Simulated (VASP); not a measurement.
Here is a VASP 6.6.1 calculation.

The input INCAR:

```
  PREC = Accurate
  ENCUT = 520
  EDIFF = 1E-6
  ISMEAR = 0
  SIGMA = 0.01
  LREAL = False
  LASPH = True
  NELM = 100
  ALGO = Normal
  ISIF = 2
  LWAVE = False
  LCHARG = False
  GGA = PE
  NBANDS = 72
```

Contents of KPOINTS:

```
Automatic mesh
0
Gamma
  12 12 2
```

File POSCAR:

```
SnGe5Se6
1.0
    4.0462718940      0.0000000000      0.0000000000
   -2.0231359470      3.5041742508      0.0000000000
    0.0000000000      0.0000000000     19.8968188661
Sn Ge Se
1 5 6
Direct
    0.0000000000      0.0000000000      0.5000000000
    0.0000000000      0.0000000000      0.0000000000
    0.3333333333      0.6666666667      0.8372991761
    0.6666666667      0.3333333333      0.6748657720
    0.3333333333      0.6666666667      0.3251342280
    0.6666666667      0.3333333333      0.1627008239
    0.6666666667      0.3333333333      0.9186341090
    0.0000000000      0.0000000000      0.7559932466
    0.3333333333      0.6666666667      0.5937889463
    0.6666666667      0.3333333333      0.4062110537
    0.0000000000      0.0000000000      0.2440067534
    0.3333333333      0.6666666667      0.0813658910
```

Potentials or basis: VASP PAW PBE potentials, release 64 (Sn_d, Ge_d, Se).

Run with:

```bash
$ cat potpaw_PBE.64/Sn_d/POTCAR potpaw_PBE.64/Ge_d/POTCAR potpaw_PBE.64/Se/POTCAR > POTCAR
$ mpirun -np 1 vasp_std > vasp.out
```

(1) What does it give for the pressure?

(2) Predict the band gap on the k mesh.

(3) Predict the largest force.

## Answers

(1) 0.0 GPa.

(2) 0.13 eV (least direct gap 0.16 eV).

(3) 0.005 eV/Å.

Caveat: spin-orbit coupling is left out, which moves the levels of the heavy elements.

Timing: the PBE single point behind this (12 atoms in its input) took 20 min on one MPI rank of Intel Xeon (Emerald Rapids). The host was shared, so the time is rough.
